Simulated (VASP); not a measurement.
Crystal: Al.

```
CELL_PARAMETERS angstrom
2.81245 0.00000 0.00000
-1.40623 2.43566 0.00000
0.00000 0.00000 4.86685
ATOMIC_POSITIONS crystal
Al 0.65960 0.32388 0.75681
Al 0.30412 0.65553 0.24247
```

```yaml
Program: VASP 6.6.1
Task: relaxation of the atoms
Functional: LDA
Potentials_or_basis: VASP PAW LDA potentials, release 64 (Al)
Cutoff: 450 eV
k_mesh: 7 × 7 × 4
Occupations: fermi-dirac, width 0.1 eV
Spin: no spin polarisation
```

At the start: pressure -2.7 GPa; volume 16.67 Å³/atom.

Q: Where does the relaxation end?

A: Over 9 steps the energy falls by 3.1 meV/atom at a fixed cell; space group C2/m (No. 12, to 0.1 Å) before, P6_3/mmc (No. 194, to 0.1 Å).

The path:
```
step  energy change (eV)  largest force (eV/Å)  pressure (GPa)
   1              0.0000                0.1511           -2.66
   2             -0.0020                0.1193           -2.74
   3             -0.0053                0.0410           -2.87
   4             -0.0056                0.0277           -2.88
   5             -0.0056                0.0280           -2.88
   6             -0.0058                0.0242           -2.89
   7             -0.0060                0.0126           -2.89
   8             -0.0061                0.0105           -2.89
   9             -0.0061                0.0013           -2.89
```

Final structure:
```xyz
2
Lattice="2.8125 0.0000 0.0000 -1.4062 2.4357 0.0000 0.0000 0.0000 4.8669" Properties=species:S:1:pos:R:3 pbc="T T T"
Al    1.3697    0.7860    3.6483
Al   -0.0365    1.5995    1.2151
```

Caveat: the k points lie up to 0.37 Å⁻¹ apart, too coarse for converged energies and pressures of a metal.

The LDA relaxation behind this (2 atoms in its input) took 56 s (wall time) on one MPI rank of Intel Xeon (Emerald Rapids). Command: `mpirun -np 1 vasp_std > vasp.out`. The host was shared, so the time is rough.
